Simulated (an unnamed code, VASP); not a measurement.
SnO: VASP beside the unnamed code

File INCAR:

```
PREC     = Accurate       # precision mode
ENCUT    = 1000           # plane-wave cutoff, eV
EDIFF    = 1E-6           # SCF threshold, eV
ISMEAR   = 0              # smearing method
SIGMA    = 0.05           # smearing width, eV
LREAL    = F              # projectors in reciprocal space
LASPH    = T              # aspherical terms in the spheres
NELM     = 120            # most SCF steps
ALGO     = Normal         # electronic algorithm
ISIF     = 2              # what is computed and relaxed
LWAVE    = F              # write WAVECAR
LCHARG   = T              # write CHGCAR
LDIPOL   = T            
IDIPOL   = 3            
DIPOL    = 0.5 0.5 0.394
GGA      = PE             # functional
IVDW     = 12             # dispersion correction
LELF     = T              # ELF
LVHAR    = T            
LVACPOTAV= T            
NBANDS   = 50             # bands
GGA_COMPAT= F            
NELMDL   = -8
```

File KPOINTS:

```
regular mesh
0
Gamma
  7 7 1
```

File POSCAR:

```
SnO
1.0
    3.8201636883      0.0000000000      0.0000000000
    0.0000000000      3.8201636883      0.0000000000
    0.0000000000      0.0000000000     22.2260802162
Sn O
4 4
Direct
    0.7500000000      0.2500000000      0.2024648501
    0.2500000000      0.7500000000      0.3087831971
    0.5000000000      1.0000000000      0.4797535150
    1.0000000000      0.5000000000      0.5860718620
    0.2500000000      0.2500000000      0.2556240236
    0.7500000000      0.7500000000      0.2556240236
    1.0000000000      1.0000000000      0.5329126885
    0.5000000000      0.5000000000      0.5329126885
```

Input for the unnamed code:

```yaml
crystal:
  lattice:
    - [3.8201636883, 0.0, 0.0]
    - [0.0, 3.8201636883, 0.0]
    - [0.0, 0.0, 22.2260802162]
  atoms:
    - { symbol: Sn, position: [0.75, 0.25, 0.2024648501] }
    - { symbol: O, position: [0.25, 0.25, 0.2556240236] }
    - { symbol: O, position: [0.75, 0.75, 0.2556240236] }
    - { symbol: Sn, position: [0.25, 0.75, 0.3087831971] }
    - { symbol: Sn, position: [0.5, 1.0, 0.479753515] }
    - { symbol: O, position: [1.0, 1.0, 0.5329126885] }
    - { symbol: O, position: [0.5, 0.5, 0.5329126885] }
    - { symbol: Sn, position: [1.0, 0.5, 0.586071862] }
basis:
  ecutwfc: 420
kpoints:
  mp_grid: { grid: [7, 7, 1] }
hamiltonian:
  xc: pbe
  pseudopotentials: { kind: paw, paw: { folder: soft_1 } }
  dispersion: d3bj
scf:
  occupations: { method: gaussian, width: 0.05 }
output:
  forces: true
  eigenvalues: true
efield:
  axis: 3
  dipole_correction: true
  ramp_width: 0.04
```

Alike in both runs: task single point; functional PBE; dispersion D3(BJ); k mesh 7 × 7 × 1; occupations gaussian, width 0.05 eV; no spin polarisation.

|  | VASP | unnamed code |
| --- | --- | --- |
| version | VASP 6.6.1 | unnamed code |
| potentials or method | VASP PAW PBE potentials, release 64 (Sn_d, O_h) | scalar-relativistic, plane waves, PAW |
| plane-wave cutoff (eV) | 1000 | 420 |
| valence electrons in the cell | 80 | 80 |

```tsv
	VASP	unnamed code	unnamed code less VASP
gap on the k mesh at the Fermi level (eV)	2.31	2.32	+0.007
least direct gap on the mesh (eV)	2.48	2.52	+0.041
rms of the force components (eV/Å)	0.038	0.032	-0.0059
```

Time and hardware:

- unnamed code: 16 s of wall time on 2 threads of an Arm Neoverse V2, started by `dft run input.yaml --threads 2 --pin off --max-ram 6144MiB --backend cpu --events-out ev --progress --plain --runs-dir out`.

Each time is that of a single run on a shared host, so it is rough. A run may also have computed things that aren't shown. The unnamed code was a development build. These times show the scale of the cost.
